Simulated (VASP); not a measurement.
# BeBiC (Pmmm) in VASP: single point with PBE

Aim: the single point of BeBiC with PBE.

Program: VASP 6.6.1. These are calculated values, not measurements. Logs are shortened: lines on timing, memory, paths and dates and some standing lists are left out, and cuts for length are marked.

### Step 1. The cell of the first run

It takes space group Pmmm (No. 47, orthorhombic). Conventional cell: a = 3.054 Å, b = 6.468 Å, c = 8.164 Å, α = 90.00°, β = 90.00°, γ = 90.00°. Within 2.4 Å of Be (site symmetry mm2) lie 2 C at 1.80 Å. Within 3.8 Å of Bi (site symmetry mmm) lie 4 Be at 2.92 Å and 4 Bi at 3.05 to 3.23 Å and 2 C at 3.43 Å. Within 4.0 Å of Bi (site symmetry mmm) lie 4 Bi at 3.05 to 3.23 Å. C (site symmetry mm2) has 1 C at 1.30 Å within 1.7 Å.

The cell was generated, and may not be a known phase.

### Step 2. Single point, PBE

Contents of INCAR:

```
ALGO     = Normal         # electronic algorithm
EDIFF    = 1E-7           # SCF threshold, eV
ENCUT    = 520            # plane-wave cutoff, eV
GGA      = PE             # functional
ISIF     = 2              # what is computed and relaxed
ISMEAR   = 0              # smearing method
LASPH    = T              # aspherical terms in the spheres
LCHARG   = F              # write CHGCAR
LREAL    = F              # projectors in reciprocal space
LWAVE    = F              # write WAVECAR
NBANDS   = 30             # bands
NELM     = 100            # most SCF steps
PREC     = Accurate       # precision mode
SIGMA    = 0.1            # smearing width, eV
```

Contents of KPOINTS:

```
k-points
0
Gamma
  12 6 6
```

Contents of POSCAR:

```
BeBiC
1.0
    3.0535152650      0.0000000000      0.0000000000
    0.0000000000      6.4680570963      0.0000000000
    0.0000000000      0.0000000000      8.1641564134
Be Bi C
2 2 2
Direct
    0.0000000000      0.0000000000      0.1957259819
    0.0000000000      0.0000000000      0.8042740181
    0.5000000000      0.0000000000      0.5000000000
    0.5000000000      0.5000000000      0.5000000000
    0.5000000000      0.0000000000      0.0797825567
    0.5000000000      0.0000000000      0.9202174433
```

Potentials or basis: VASP PAW PBE potentials, release 64 (Be, Bi_d, C).

Command:

```sh
cat potpaw_PBE.64/Be/POTCAR potpaw_PBE.64/Bi_d/POTCAR potpaw_PBE.64/C/POTCAR > POTCAR
mpirun -np 1 vasp_std > vasp.out
```

OUTCAR:

```text
EDIFF = 1E-7
   ENCUT = 520
   GGA = PE
   ISIF = 2
   ISMEAR = 0
   LASPH = T
   LREAL = F
   NELM = 100
   PREC = Accurate

 ion  position               nearest neighbor table
   1  0.000  0.000  0.196-   5 1.80   5 1.80   3 2.92   3 2.92
   2  0.000  0.000  0.804-   6 1.80   6 1.80   3 2.92   3 2.92
   3  0.500  0.000  0.500-   1 2.92   2 2.92   1 2.92   2 2.92   4 3.23   4 3.23
   4  0.500  0.500  0.500-   3 3.23   3 3.23
   5  0.500  0.000  0.080-   6 1.30   1 1.80   1 1.80
   6  0.500  0.000  0.920-   5 1.30   2 1.80   2 1.80

  LATTYP: Found a simple orthorhombic cell.
 ALAT       =     3.0535152650
 B/A-ratio  =     2.1182330969
 C/A-ratio  =     2.6736910429

  Lattice vectors:

 A1 = (   3.0535152650,   0.0000000000,   0.0000000000)
 A2 = (   0.0000000000,   6.4680570963,   0.0000000000)
 A3 = (   0.0000000000,   0.0000000000,   8.1641564134)

Analysis of symmetry for initial positions (statically):
=====================================================================
 Subroutine PRICEL returns:
 Original cell was already a primitive cell.

 Routine SETGRP: Setting up the symmetry group for a
 simple orthorhombic supercell.

 Subroutine GETGRP returns: Found  8 space group operations
 (whereof  8 operations were pure point group operations)
 out of a pool of  8 trial point group operations.

The static configuration has the point symmetry D_2h.

Analysis of symmetry for dynamics (positions and initial velocities):
=====================================================================
 Subroutine PRICEL returns:
 Original cell was already a primitive cell.

 Routine SETGRP: Setting up the symmetry group for a
 simple orthorhombic supercell.

 Subroutine GETGRP returns: Found  8 space group operations
 (whereof  8 operations were pure point group operations)
 out of a pool of  8 trial point group operations.

The dynamic configuration has the point symmetry D_2h.

 Subroutine INISYM returns: Found  8 space group operations
 (whereof  8 operations are pure point group operations),
 and found     1 'primitive' translations

----------------------------------------------------------------------------------------

                                     Primitive cell

  volume of cell :     161.2446

  direct lattice vectors                    reciprocal lattice vectors
     3.053515265  0.000000000  0.000000000     0.327491404  0.000000000  0.000000000
     0.000000000  6.468057096  0.000000000     0.000000000  0.154605933  0.000000000
     0.000000000  0.000000000  8.164156413     0.000000000  0.000000000  0.122486629

  length of vectors
     3.053515265  6.468057096  8.164156413     0.327491404  0.154605933  0.122486629

  position of ions in fractional coordinates (direct lattice)
     0.000000000  0.000000000  0.195725982
     0.000000000  0.000000000  0.804274018
     0.500000000  0.000000000  0.500000000
     0.500000000  0.500000000  0.500000000
     0.500000000  0.000000000  0.079782557
     0.500000000  0.000000000  0.920217443

  ion indices of the primitive-cell ions
   primitive index   ion index
                 1           1
                 2           2
                 3           3
                 4           4
                 5           5
                 6           6

----------------------------------------------------------------------------------------

 KPOINTS: k-points

Automatic generation of k-mesh.
 Grid dimensions read from file:
 generate k-points for:   12    6    6

 Generating k-lattice:

  Cartesian coordinates                     Fractional coordinates (reciprocal lattice)
     0.027290950  0.000000000  0.000000000     0.083333333  0.000000000  0.000000000
     0.000000000  0.025767655  0.000000000     0.000000000  0.166666667  0.000000000
     0.000000000  0.000000000  0.020414438     0.000000000  0.000000000  0.166666667

  Length of vectors
     0.027290950  0.025767655  0.020414438

  Shift w.r.t. Gamma in fractional coordinates (k-lattice)
     0.000000000  0.000000000  0.000000000

 Subroutine IBZKPT returns following result:
 ===========================================

 Found    112 irreducible k-points:

 Following reciprocal coordinates:
            Coordinates               Weight
  0.000000  0.000000  0.000000      1.000000
  0.083333  0.000000  0.000000      2.000000
  0.166667  0.000000  0.000000      2.000000
  0.250000  0.000000  0.000000      2.000000
  0.333333  0.000000  0.000000      2.000000
  0.416667  0.000000  0.000000      2.000000
[... 16 lines left out ...]
  0.083333  0.500000  0.000000      2.000000
  0.166667  0.500000  0.000000      2.000000
 [... further k-points ...]
   k-points           NKPTS =    112   k-points in BZ     NKDIM =    112   number of bands    NBANDS=     30
   number of dos      NEDOS =    301   number of ions     NIONS =      6
   total plane-waves  NPLWV =  73728
   dimension x,y,z NGX =    24 NGY =   48 NGZ =   64
   dimension x,y,z NGXF=    48 NGYF=   96 NGZF=  128
   ions per type =               2   2   2
   NGX,Y,Z   is equivalent  to a cutoff of  13.07, 12.34, 13.03 a.u.
   NGXF,Y,Z  is equivalent  to a cutoff of  26.13, 24.67, 26.06 a.u.
 SYSTEM =  unknown system
   PREC   = accura    normal or accurate (medium, high low for compatibility)
   ISTART =      0    job   : 0-new  1-cont  2-samecut
   ICHARG =      2    charge: 1-file 2-atom 10-const
   ISPIN  =      1    spin polarized calculation?
   LNONCOLLINEAR =      F non collinear calculations
   LSORBIT =      F    spin-orbit coupling
   LASPH  =      T    aspherical Exc in radial PAW
   ENCUT  =  520.0 eV  38.22 Ry    6.18 a.u.   5.68 12.03 15.18*2*pi/ulx,y,z
   NELM   =    100;   NELMIN=  2; NELMDL= -5     # of ELM steps
   EDIFF  = 0.1E-06   stopping-criterion for ELM
   LREAL  =      F    real-space projection
   EDIFFG = 0.1E-05   stopping-criterion for IOM
   NSW    =      0    number of steps for IOM
   IBRION =     -1    ionic relax: 0-MD 1-quasi-New 2-CG
   NFREE  =      0    steps in history (QN), initial steepest desc. (CG)
   ISIF   =      2    stress and relaxation
   ISYM   =      2    0-nonsym 1-usesym 2-fastsym
   POTIM  = 0.5000    time-step for ionic-motion
   TEBEG  =    0.0;   TEEND  =   0.0 temperature during run
   PSTRESS=    0.0 pullay stress
   NELECT =      42.0000    total number of electrons
   NUPDOWN=      -1.0000    fix difference up-down
   EMIN   =  10.00;   EMAX   =-10.00  energy-range for DOS
   EFERMI =   0.00;   METHOD = LEGACY
   ISMEAR =     0;   SIGMA  =   0.10  broadening in eV -4-tet -1-fermi 0-gaus
   EFERMI_NEDOS =   21; number of points for ismear=-14 and -15
   IALGO  =     38    algorithm
   IMIX   =      4    mixing-type and parameters
     AMIX     =   0.40;   BMIX     =  1.00
     AMIX_MAG =   1.60;   BMIX_MAG =  1.00
  volume/ion in A,a.u.               =      26.87       181.36
  Fermi-wavevector in a.u.,A,eV,Ry     =   1.045513  1.975733 14.872498  1.093098
  Thomas-Fermi vector in A             =   2.180312
   LORBIT       =      0    0 simple, 1 ext, 2 COOP (PROOUT), +10 PAW based schemes
   GGA     = PE    functional components
   LHFCALC =     F    Hartree Fock is set to
   AEXX    =    0.0000 exact exchange contribution
   IVDW    =     0    specifies the selected vdW correction
   LEPSILON=     F    determine dielectric tensor
   LRPA    =     F    only Hartree local field effects (RPA)
 non-spin polarized calculation
 Gauss-broadening in eV      SIGMA  =   0.10
  energy-cutoff  :      520.00
  volume of cell :      161.24
 maximum number of plane-waves:      4373
 NGX is ok and might be reduce to    24

 number of electron      42.0000014 magnetization

 Free energy of the ion-electron system (eV)
  ---------------------------------------------------
  ext. energy  EPLUGINS =         0.00000000
  ---------------------------------------------------
  free energy    TOTEN  =       -29.12905107 eV

  energy without entropy =      -29.12038674  energy(sigma->0) =      -29.12471890

 E-fermi :   2.4143     XC(G=0):  -7.5438

 val. band max:        2.4070125003   @ k =   0.4167   0.5000   0.5000
 cond. band min:       2.4182335824   @ k =   0.5000   0.1667   0.0000
 fundamental gap:      0.0112210821
 Fermi energy:         2.4142900980

 k-point     1 :       0.0000    0.0000    0.0000
  band No.  band energies     occupation
      1     -20.6294      2.00000
      2     -20.5373      2.00000
      3     -20.3457      2.00000
      4     -20.2804      2.00000
      5     -20.2342      2.00000
      6     -20.1791      2.00000
[... 22 lines left out ...]
     29       8.9992      0.00000
     30       9.6745      0.00000

 k-point     2 :       0.0833    0.0000    0.0000
  band No.  band energies     occupation
      1     -20.5992      2.00000
      2     -20.5030      2.00000
      3     -20.3405      2.00000
      4     -20.2790      2.00000
      5     -20.2473      2.00000
      6     -20.1795      2.00000
[... 22 lines left out ...]
     29       8.4886      0.00000
     30       9.0566      0.00000

 k-point     3 :       0.1667    0.0000    0.0000
  band No.  band energies     occupation
      1     -20.5218      2.00000
      2     -20.4097      2.00000
      3     -20.3208      2.00000
      4     -20.2831      2.00000
      5     -20.2750      2.00000
      6     -20.2146      2.00000
[... 22 lines left out ...]
     29       7.7434      0.00000
     30       8.8982      0.00000

 k-point     4 :       0.2500    0.0000    0.0000
  band No.  band energies     occupation
      1     -20.4400      2.00000
      2     -20.3315      2.00000
      3     -20.2892      2.00000
      4     -20.2695      2.00000
      5     -20.2647      2.00000
      6     -20.2621      2.00000
[... 616 lines left out ...]
     29       8.7936      0.00000
     30       8.9300      0.00000

 k-point    23 :       0.0833    0.5000    0.0000
  band No.  band energies     occupation
      1     -20.5541      2.00000
      2     -20.5224      2.00000
      3     -20.2524      2.00000
      4     -20.2427      2.00000
      5     -20.2305      2.00000
      6     -20.2272      2.00000
[... 22 lines left out ...]
     29       8.6101      0.00000
     30       8.8567      0.00000

 k-point    24 :       0.1667    0.5000    0.0000
  band No.  band energies     occupation
      1     -20.4604      2.00000
      2     -20.4303      2.00000
      3     -20.2487      2.00000
      4     -20.2487      2.00000
      5     -20.2355      2.00000
      6     -20.2273      2.00000
[... 22 lines left out ...]
     29       8.9497      0.00000
     30       8.9523      0.00000

 [... further k-points ...]

------------------------ aborting loop because EDIFF is reached ----------------------------------------

  FORCE on cell =-STRESS in cart. coord.  units (eV):
  Direction    XX          YY          ZZ          XY          YZ          ZX
  --------------------------------------------------------------------------------------
  -------------------------------------------------------------------------------------
  Total       -0.0009012     -0.0520992      0.0801481      0.0000000      0.0000000      0.0000000
  in kB       -0.0089549     -0.5176745      0.7963763      0.0000000      0.0000000      0.0000000
  external PRESSURE =       0.0899156 kB  Pullay stress =       0.0000000 kB

 VOLUME and BASIS-vectors are now :
 -----------------------------------------------------------------------------
  energy-cutoff  :      520.00
  volume of cell :      161.24
      direct lattice vectors                 reciprocal lattice vectors
     3.053515265  0.000000000  0.000000000     0.327491404  0.000000000  0.000000000
     0.000000000  6.468057096  0.000000000     0.000000000  0.154605933  0.000000000
     0.000000000  0.000000000  8.164156413     0.000000000  0.000000000  0.122486629

 POSITION                                       TOTAL-FORCE (eV/Angst)
 -----------------------------------------------------------------------------------
      0.00000      0.00000      1.59794         0.000000     -0.000000      0.011754
      0.00000      0.00000      6.56622        -0.000000      0.000000     -0.011754
      1.52676      0.00000      4.08208        -0.000000     -0.000000      0.000000
      1.52676      3.23403      4.08208        -0.000000     -0.000000      0.000000
      1.52676      0.00000      0.65136        -0.000000     -0.000000      0.073710
      1.52676      0.00000      7.51280        -0.000000      0.000000     -0.073710
 -----------------------------------------------------------------------------------
    total drift:                                0.000000      0.000000     -0.000000

  FREE ENERGIE OF THE ION-ELECTRON SYSTEM (eV)
  ---------------------------------------------------
  free  energy   TOTEN  =       -29.1290510693 eV

  energy  without entropy=      -29.1203867359  energy(sigma->0) =      -29.12471890
```

Wall time 4.5 min (1 thread of Intel Xeon 6975P-C (Granite Rapids), shared host); peak memory 0.59 GiB.

Results:

| Item | Value |
| --- | --- |
| Free energy | -29.1291 eV |
| Pressure | 0.0 GPa |
| Largest force | 0.074 eV/Å |
| Band gap on the k mesh | zero (bands 21 and 22 overlap by 1.56 eV) |

Forces in eV/Å, atoms in the order of the input:
```
Be   0.000  0.000  0.012
Be   0.000  0.000 -0.012
Bi   0.000  0.000  0.000
Bi   0.000  0.000  0.000
C    0.000  0.000  0.074
C    0.000  0.000 -0.074
```

Levels at points of the mesh, in eV from the Fermi level:
| k point | band 19 | band 20 | band 21 | band 22 | band 23 | band 24 |
| --- | --- | --- | --- | --- | --- | --- |
| (0.00, 0.00, 0.00) | -2.75 | -1.08 | 0.18 | 1.58 | 2.65 | 3.52 |
| (0.50, 0.00, 0.00) | -2.43 | -1.88 | -1.56 | -0.07 | 1.73 | 1.85 |
| (0.00, 0.50, 0.00) | -1.95 | -1.31 | -1.11 | 0.93 | 1.58 | 2.95 |
| (0.50, 0.50, 0.00) | -2.36 | -1.55 | 0.42 | 0.93 | 1.39 | 1.51 |
| (0.00, 0.00, 0.50) | -2.28 | -0.99 | 0.76 | 1.51 | 2.16 | 2.71 |
| (0.50, 0.00, 0.50) | -2.34 | -2.00 | -1.14 | 0.31 | 0.81 | 2.02 |
| (0.00, 0.50, 0.50) | -1.63 | -1.63 | -1.11 | 0.94 | 1.52 | 2.31 |
| (0.50, 0.50, 0.50) | -2.37 | -1.14 | 0.87 | 0.98 | 1.03 | 1.29 |

Caveat: spin-orbit coupling is left out, which moves the levels of the heavy elements.
